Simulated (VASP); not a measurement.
**Be3Cd2O3: single point with PBE**

Be3Cd2O3:

```
Be Cd O
1.0
     2.76100    0.00000    0.00000
    -1.38050    2.39109    0.00000
     0.00000    0.00000   17.69199
Be Cd O
3 2 3
Direct
  0.33333 0.66667 0.43484
  0.66667 0.33333 0.56534
  0.33333 0.66667 0.99996
  0.00000 0.00000 0.21192
  0.00000 0.00000 0.78790
  0.66667 0.33333 0.43168
  0.33333 0.66667 0.56847
  0.66667 0.33333 0.99989
```

```yaml
Program: VASP 6.6.1
Task: single point
Functional: PBE
Potentials_or_basis: VASP PAW PBE potentials, release 64 (Be, Cd_sv_GW, O)
Cutoff: 700 eV
k_mesh: 6 × 6 × 1
Occupations: gaussian, width 0.1 eV
Spin: no spin polarisation
Dipole_correction: no
Further_INCAR_settings: ALGO = Normal; EDIFF = 1e-06; NBANDS = 42
```

The pressure is 0.0 GPa and the largest force is 0.033 eV/Å. The band gap on the k mesh is zero (bands 32 and 33 overlap by 4.42 eV).

Forces in eV/Å, atoms in the order of the input:
```
Be   0.000  0.000 -0.033
Be   0.000  0.000  0.029
Be   0.000  0.000 -0.008
Cd   0.000  0.000 -0.001
Cd   0.000  0.000  0.002
O    0.000  0.000  0.033
O    0.000  0.000 -0.030
O    0.000  0.000  0.008
```

Stress tensor (GPa, compression positive):
```
 0.03  0.00  0.00
 0.00  0.03  0.00
 0.00  0.00 -0.13
```

Levels at points of the mesh, in eV from the Fermi level:
| k point | band 29 | band 30 | band 31 | band 32 | band 33 | band 34 | band 35 | band 36 |
| --- | --- | --- | --- | --- | --- | --- | --- | --- |
| (0.00, 0.00, 0.00) | -3.91 | -3.91 | -3.70 | -3.70 | -1.00 | -0.39 | 3.02 | 4.61 |
| (0.50, 0.00, 0.00) | -3.45 | -3.44 | -0.30 | -0.29 | 2.03 | 2.09 | 4.36 | 4.59 |

It took 85 s on 1 thread of AMD EPYC 7R13 Processor (Zen 3), on a shared host, peak memory 0.28 GiB.

Caveat: the k points lie up to 0.44 Å⁻¹ apart, too coarse for converged energies and pressures of a metal.
